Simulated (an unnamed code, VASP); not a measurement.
# One calculation of Tl2Ge, two programs

```
Tl Ge
1.0
    -2.50814    2.50814    6.30449
     2.50814   -2.50814    6.30449
     2.50814    2.50814   -6.30449
Tl Ge
4 2
Direct
  0.20660 0.20660 0.00000
  0.95660 0.45660 0.50000
  0.54340 0.04340 0.50000
  0.79340 0.79340 0.00000
  0.00000 0.00000 0.00000
  0.75000 0.25000 0.50000
```

Alike in both runs: task single point; functional PBE; k mesh 6 × 6 × 6; occupations gaussian, width 0.1 eV; no spin polarisation.

|  | VASP | unnamed code |
| --- | --- | --- |
| version | VASP 6.6.1 | unnamed code |
| potentials or method | VASP PAW PBE potentials, release 64 (Tl_d, Ge_d) | scalar-relativistic, plane waves, PAW |
| plane-wave cutoff (eV) | 520 | 420 |
| valence electrons in the cell | 80 | 80 |

VASP gave:

- gap on the k mesh at the Fermi level (eV): none
- pressure (GPa): 19.3
- traceless stress, the component that is largest in VASP (GPa): 2.49
- rms of the force components (eV/Å): 0.652

**Question.** Estimate the unnamed code's values.

**Answer.** gap on the k mesh at the Fermi level (eV): none; pressure (GPa): 19.3; traceless stress, the component that is largest in VASP (GPa): 2.45; rms of the force components (eV/Å): 0.650.

Atom by atom the forces differ by 0.003 eV/Å (rms over components). A gap of «none» marks a metal or a gap that the smearing closes. With one functional, cell and mesh, what is left measures potentials, basis and numerics.

Neither program's run includes spin-orbit coupling.

Cost of the runs:

|  | VASP | unnamed code |
| --- | --- | --- |
| wall time | not given | 26 s |
| run on | 1 core | 1 thread |
| processor | Intel Xeon 6975P-C (Granite Rapids) | Arm Neoverse N1 |
| launch command | `mpirun -np 1 vasp_std > vasp.out` | `dft run input.yaml --threads 1 --pin off --max-ram 2560MiB --backend cpu --events-out ev --progress --plain --runs-dir out` |

Each run was timed once on a host shared with other jobs, which can slow it. A time includes anything else that the run computed. The unnamed code was a development build. These times show the scale of the cost.
